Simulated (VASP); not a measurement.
# HfN (P6_3/mmc) in VASP: elastic constants with PBEsol

Aim: the elastic constants of HfN with PBEsol.

Everything below comes from runs of VASP 6.6.1. Logs are shortened: lines on timing, memory, paths and dates and some standing lists are left out, and cuts for length are marked.

## Step 1: The cell of the first run

Symmetry: P6_3/mmc, No. 194, hexagonal system. The conventional cell has a = 3.124 Å, b = 3.124 Å, c = 5.614 Å, α = 90.00°, β = 90.00°, γ = 120.00°. Hf (site symmetry -3m) has 6 N at 2.29 Å and 2 Hf at 2.81 Å within 3.0 Å. N (site symmetry -6m2) has 6 Hf at 2.29 Å within 3.0 Å.

## Step 2: Elastic constants, PBEsol

INCAR reads:

```
SYSTEM = HfN
ALGO = Normal
EDIFF = 1E-8
ENCUT = 600
GGA = PS
IBRION = 6
ISIF = 3
ISMEAR = 0
LASPH = .True.
LCHARG = .False.
LREAL = .False.
LWAVE = .False.
NBANDS = 23
NELM = 60
NFREE = 2
NSW = 1
POTIM = 0.015
PREC = Accurate
SIGMA = 0.05
```

KPOINTS reads:

```
k-points
0
Gamma
  10 10 8
  0 0 0
```

POSCAR reads:

```
HfN
1.0
    3.1241248300      0.0000000000      0.0000000000
   -1.5620624150      2.7055714674      0.0000000000
    0.0000000000      0.0000000000      5.6135424941
Hf N
2 2
Direct
    0.0000000000      0.0000000000      0.0000000000
    0.0000000000      0.0000000000      0.5000000000
    0.3333333333      0.6666666667      0.2500000000
    0.6666666667      0.3333333333      0.7500000000
```

Potentials or basis: VASP PAW PBE potentials, release 64 (Hf_pv, N).

On the command line:

```sh
$ cat potpaw_PBE.64/Hf_pv/POTCAR potpaw_PBE.64/N/POTCAR > POTCAR
$ mpirun -np 1 vasp_std > vasp.out
```

OUTCAR:

```text
SYSTEM = HfN
   EDIFF = 1E-8
   ENCUT = 600
   GGA = PS
   IBRION = 6
   ISIF = 3
   ISMEAR = 0
   LASPH = .True.
   LREAL = .False.
   NELM = 60
   NFREE = 2
   NSW = 1
   POTIM = 0.015
   PREC = Accurate

 ion  position               nearest neighbor table
   1  0.000  0.000  0.000-   3 2.29   4 2.29   4 2.29   3 2.29   4 2.29   3 2.29   2 2.81   2 2.81

   2  0.000  0.000  0.500-   3 2.29   4 2.29   4 2.29   3 2.29   4 2.29   3 2.29   1 2.81   1 2.81

   3  0.333  0.667  0.250-   1 2.29   2 2.29   1 2.29   2 2.29   1 2.29   2 2.29
   4  0.667  0.333  0.750-   1 2.29   2 2.29   1 2.29   2 2.29   1 2.29   2 2.29

  LATTYP: Found a hexagonal cell.
 ALAT       =     3.1241248300
 C/A-ratio  =     1.7968368102

  Lattice vectors:

 A1 = (   3.1241248300,   0.0000000000,   0.0000000000)
 A2 = (  -1.5620624150,   2.7055714674,   0.0000000000)
 A3 = (   0.0000000000,   0.0000000000,   5.6135424941)

Analysis of symmetry for initial positions (statically):
=====================================================================
 Subroutine PRICEL returns:
 Original cell was already a primitive cell.

 Routine SETGRP: Setting up the symmetry group for a
 hexagonal supercell.

 Subroutine GETGRP returns: Found 24 space group operations
 (whereof 12 operations were pure point group operations)
 out of a pool of 24 trial point group operations.

The static configuration has the point symmetry D_3d.
 The point group associated with its full space group is D_6h.

Analysis of symmetry for dynamics (positions and initial velocities):
=====================================================================
 Subroutine PRICEL returns:
 Original cell was already a primitive cell.

 Routine SETGRP: Setting up the symmetry group for a
 hexagonal supercell.

 Subroutine GETGRP returns: Found 24 space group operations
 (whereof 12 operations were pure point group operations)
 out of a pool of 24 trial point group operations.

The dynamic configuration has the point symmetry D_3d.
 The point group associated with its full space group is D_6h.

 Subroutine INISYM returns: Found 24 space group operations
 (whereof 12 operations are pure point group operations),
 and found     1 'primitive' translations

----------------------------------------------------------------------------------------

                                     Primitive cell

  volume of cell :      47.4487

  direct lattice vectors                    reciprocal lattice vectors
     3.124124830  0.000000000  0.000000000     0.320089643  0.184803841  0.000000000
    -1.562062415  2.705571467  0.000000000     0.000000000  0.369607683  0.000000000
     0.000000000  0.000000000  5.613542494     0.000000000  0.000000000  0.178140631

  length of vectors
     3.124124830  3.124124830  5.613542494     0.369607683  0.369607683  0.178140631

  position of ions in fractional coordinates (direct lattice)
     0.000000000  0.000000000  0.000000000
     0.000000000  0.000000000  0.500000000
     0.333333333  0.666666667  0.250000000
     0.666666667  0.333333333  0.750000000

  ion indices of the primitive-cell ions
   primitive index   ion index
                 1           1
                 2           2
                 3           3
                 4           4

----------------------------------------------------------------------------------------

 KPOINTS: k-points

Automatic generation of k-mesh.
 Grid dimensions read from file:
 generate k-points for:   10   10    8

 Generating k-lattice:

  Cartesian coordinates                     Fractional coordinates (reciprocal lattice)
     0.032008964  0.018480384  0.000000000     0.100000000  0.000000000  0.000000000
     0.000000000  0.036960768  0.000000000     0.000000000  0.100000000  0.000000000
[... 68 lines left out ...]
   PSTRESS=    0.0 pullay stress
   NELECT =      30.0000    total number of electrons
   NUPDOWN=      -1.0000    fix difference up-down
   EMIN   =  10.00;   EMAX   =-10.00  energy-range for DOS
   EFERMI =   0.00;   METHOD = LEGACY
   ISMEAR =     0;   SIGMA  =   0.05  broadening in eV -4-tet -1-fermi 0-gaus
   EFERMI_NEDOS =   21; number of points for ismear=-14 and -15
   IALGO  =     38    algorithm
   IMIX   =      4    mixing-type and parameters
     AMIX     =   0.40;   BMIX     =  1.00
     AMIX_MAG =   1.60;   BMIX_MAG =  1.00
  volume/ion in A,a.u.               =      11.86        80.05
  Fermi-wavevector in a.u.,A,eV,Ry     =   1.405100  2.655253 26.862049  1.974305
  Thomas-Fermi vector in A             =   2.527595
   LORBIT       =      0    0 simple, 1 ext, 2 COOP (PROOUT), +10 PAW based schemes
   GGA     = PS    functional components
   LHFCALC =     F    Hartree Fock is set to
   AEXX    =    0.0000 exact exchange contribution
   IVDW    =     0    specifies the selected vdW correction
   LEPSILON=     F    determine dielectric tensor
   LRPA    =     F    only Hartree local field effects (RPA)
 finite differences with symmetry
 non-spin polarized calculation
 Gauss-broadening in eV      SIGMA  =   0.05
  energy-cutoff  :      600.00
  volume of cell :       47.45
 maximum number of plane-waves:      1606
 NGX is ok and might be reduce to    28
   NGX = 13   NGY = 13   NGZ = 23

--------------------------------------- Ionic step        1  -------------------------------------------

 number of electron      30.0000004 magnetization

 Free energy of the ion-electron system (eV)
  ---------------------------------------------------
  ext. energy  EPLUGINS =         0.00000000
  ---------------------------------------------------
  free energy    TOTEN  =       -44.48619037 eV

  energy without entropy =      -44.48341846  energy(sigma->0) =      -44.48480441

------------------------ aborting loop because EDIFF is reached ----------------------------------------

  FORCE on cell =-STRESS in cart. coord.  units (eV):
  Direction    XX          YY          ZZ          XY          YZ          ZX
  --------------------------------------------------------------------------------------
  -------------------------------------------------------------------------------------
  Total       -0.5242002     -0.5242002     -0.7970066      0.0000000      0.0000000     -0.0000000
  in kB      -17.7004116    -17.7004116    -26.9121309      0.0000000      0.0000000     -0.0000000
  external PRESSURE =     -20.7709847 kB  Pullay stress =       0.0000000 kB
[... 95 lines left out ...]
  FREE ENERGIE OF THE ION-ELECTRON SYSTEM (eV)
  ---------------------------------------------------
  free  energy   TOTEN  =       -44.4772978633 eV

  energy  without entropy=      -44.4741649429  energy(sigma->0) =      -44.47573140

[... ionic steps 4 to 18 ...]

--------------------------------------- Ionic step       19  -------------------------------------------

 number of electron      30.0000004 magnetization

------------------------ aborting loop because EDIFF is reached ----------------------------------------
[... 71 lines left out ...]
--------------------------------------- Ionic step       21  -------------------------------------------

 number of electron      30.0000004 magnetization

 Free energy of the ion-electron system (eV)
  ---------------------------------------------------
  ext. energy  EPLUGINS =         0.00000000
  ---------------------------------------------------
  free energy    TOTEN  =       -44.48510527 eV

  energy without entropy =      -44.48231705  energy(sigma->0) =      -44.48371116

 E-fermi :   7.5336     XC(G=0): -12.6948

 val. band max:        7.5134702479   @ k =   0.4000   0.2000   0.3750
 cond. band min:       7.5372232975   @ k =   0.3000   0.1000   0.3750
 fundamental gap:      0.0237530496
 Fermi energy:         7.5336250535

 k-point     1 :       0.0000    0.0000    0.0000
  band No.  band energies     occupation
      1     -24.3289      2.00000
      2     -23.3024      2.00000
      3     -23.3024      2.00000
      4     -23.1541      2.00000
      5     -23.1541      2.00000
      6     -22.8677      2.00000
[... 613 lines left out ...]
     22      14.1137      0.00000
     23      14.4406      0.00000

 [... further k-points ...]

------------------------ aborting loop because EDIFF is reached ----------------------------------------

  FORCE on cell =-STRESS in cart. coord.  units (eV):
  Direction    XX          YY          ZZ          XY          YZ          ZX
  --------------------------------------------------------------------------------------
  -------------------------------------------------------------------------------------
  Total       -0.5193797     -0.5193797     -0.7923062      0.0000000      0.0000000      0.0000000
  in kB      -17.5376394    -17.5376394    -26.7534169      0.0000000      0.0000000      0.0000000
  external PRESSURE =     -20.6095653 kB  Pullay stress =       0.0000000 kB
[... 19 lines left out ...]
  FREE ENERGIE OF THE ION-ELECTRON SYSTEM (eV)
  ---------------------------------------------------
  free  energy   TOTEN  =       -44.4851052664 eV

  energy  without entropy=      -44.4823170493  energy(sigma->0) =      -44.48371116

 INTERNAL STRAIN TENSORS FROM STRAINED CELLS
 ============================================

 INTERNAL STRAIN TENSOR FOR ION    1 for displacements in x,y,z  (eV/Angst):
          X           Y           Z          XY          YZ          ZX
  --------------------------------------------------------------------------------
  x     0.00000    -0.00000     0.00000    -0.00000     0.00000    -0.00000
  y     0.00000     0.00000     0.00000    -0.00000    -0.00000     0.00000
  z     0.00000     0.00000    -0.00000     0.00000     0.00000     0.00000

 INTERNAL STRAIN TENSORS FROM DISPLACED ATOMS
 ============================================

 INTERNAL STRAIN TENSOR FOR ION    1 for displacements in x,y,z  (eV/Angst):
          X           Y           Z          XY          YZ          ZX
  --------------------------------------------------------------------------------
  x     0.00000     0.00000     0.00000     0.00000     0.00000     0.00000
  y     0.00000     0.00000     0.00000     0.00000     0.00000     0.00000
  z     0.00000     0.00000     0.00000     0.00000     0.00000     0.00000

 INTERNAL STRAIN TENSOR FOR ION    4 for displacements in x,y,z  (eV/Angst):
          X           Y           Z          XY          YZ          ZX
  --------------------------------------------------------------------------------
  x     0.00000     0.00000     0.00000    -7.33274     0.00000     0.00000
  y    -7.33274     7.33274    -0.00000     0.00000     0.00000     0.00000
  z    -0.00000    -0.00000     0.00000     0.00000    -0.00000     0.00000

 Eigenvectors and eigenvalues of the dynamical matrix
 ----------------------------------------------------

   1 f  =   14.105835 THz    88.629576 2PiTHz  470.520012 cm-1    58.337020 meV
             X         Y         Z           dx          dy          dz
      0.000000  0.000000  0.000000     0.000000    0.000000   -0.000000
      0.000000  0.000000  2.806771     0.000000    0.000000   -0.000000
     -0.000000  1.803714  1.403386     0.000004   -0.707107   -0.000000
      1.562062  0.901857  4.210157    -0.000004    0.707107    0.000000
[... 71 lines left out ...]
  12 f/i=    0.001341 THz     0.008426 2PiTHz    0.044733 cm-1     0.005546 meV
             X         Y         Z           dx          dy          dz
      0.000000  0.000000  0.000000     0.000000   -0.000000   -0.680926
      0.000000  0.000000  2.806771     0.000000   -0.000000   -0.680926
     -0.000000  1.803714  1.403386     0.000000   -0.000000   -0.190632
      1.562062  0.901857  4.210157     0.000000   -0.000000   -0.190632

--------------------------------------------------------------------------------------------------------

 ELASTIC MODULI CONTR FROM IONIC RELAXATION (kBar)
 Direction    XX          YY          ZZ          XY          YZ          ZX
 --------------------------------------------------------------------------------
 XX        -318.5614    318.5614     -0.0000     -0.0000     -0.0000      0.0000
 YY         318.5614   -318.5614      0.0000      0.0000      0.0000      0.0000
 ZZ          -0.0000      0.0000     -0.0000      0.0000      0.0000      0.0000
 XY          -0.0000      0.0000      0.0000   -318.5614     -0.0000      0.0000
 YZ          -0.0000      0.0000      0.0000     -0.0000     -0.0000      0.0000
 ZX           0.0000      0.0000      0.0000      0.0000      0.0000      0.0000
 --------------------------------------------------------------------------------

 TOTAL ELASTIC MODULI (kBar)
 Direction    XX          YY          ZZ          XY          YZ          ZX
 --------------------------------------------------------------------------------
 XX        4593.7583   1346.7524   1451.0270     -0.0000     -0.0000      0.0000
 YY        1346.7524   4593.7583   1451.0270      0.0000     -0.0000     -0.0000
 ZZ        1451.0270   1451.0270   5765.6098      0.0000      0.0000      0.0000
 XY          -0.0000      0.0000      0.0000   1623.5030     -0.0000     -0.0000
 YZ          -0.0000     -0.0000      0.0000     -0.0000    921.0873      0.0000
 ZX           0.0000      0.0000     -0.0000     -0.0000      0.0000    921.0879
 --------------------------------------------------------------------------------
```

Wall time 1.5 h (1 thread of Oxide Virtual Turin-like, shared host); peak memory 0.57 GiB.

What came out:

| Item | Value |
| --- | --- |
| Voigt bulk modulus | 258 GPa |
| Highest phonon frequency at Γ | 471 cm⁻¹ |

Phonon frequencies in cm⁻¹ (negative: imaginary):
```tsv
q point	frequencies
(0.000, 0.000, 0.000)	0 0 0 97 97 271 411 411 422 458 471 471
```

Elastic tensor in Voigt notation (GPa, in the Cartesian axes of the cell as first typed):
```
458 133 143   0   0   0
133 458 143   0   0   0
143 143 574   0   0   0
  0   0   0  92   0   0
  0   0   0   0  92   0
  0   0   0   0   0 162
```

Clamped-ion elastic tensor (GPa):
```
489 101 143   0   0   0
101 489 143   0   0   0
143 143 574   0   0   0
  0   0   0  92   0   0
  0   0   0   0  92   0
  0   0   0   0   0 194
```

Pressure term: the pressures along x, y and z are −1.8, −1.8 and −2.7 GPa, from the first "in kB" line of OUTCAR. With IBRION = 6, VASP's tables follow a convention in which the nine constants of the upper-left block (C11, C12, …, C33) lack the cell's pressure, while stability, moduli and sound speeds follow from the slopes of stress against strain, which include it. So each of those nine had the mean of the pressures along its two axes added, and the others, such as C44, are unchanged. For a stress that isn't hydrostatic this is approximate, and the constants may still be off by about 0.92 GPa. That makes C11 458 GPa in place of 459, and the Voigt bulk modulus 258 GPa in place of 261. The table in the OUTCAR excerpt is as VASP printed it.

Caveat: the cell is under stress, which shifts elastic constants; the PAW data sets were made with another functional, which shifts forces and pressure a little; spin-orbit coupling is left out, which moves the levels of the heavy elements.
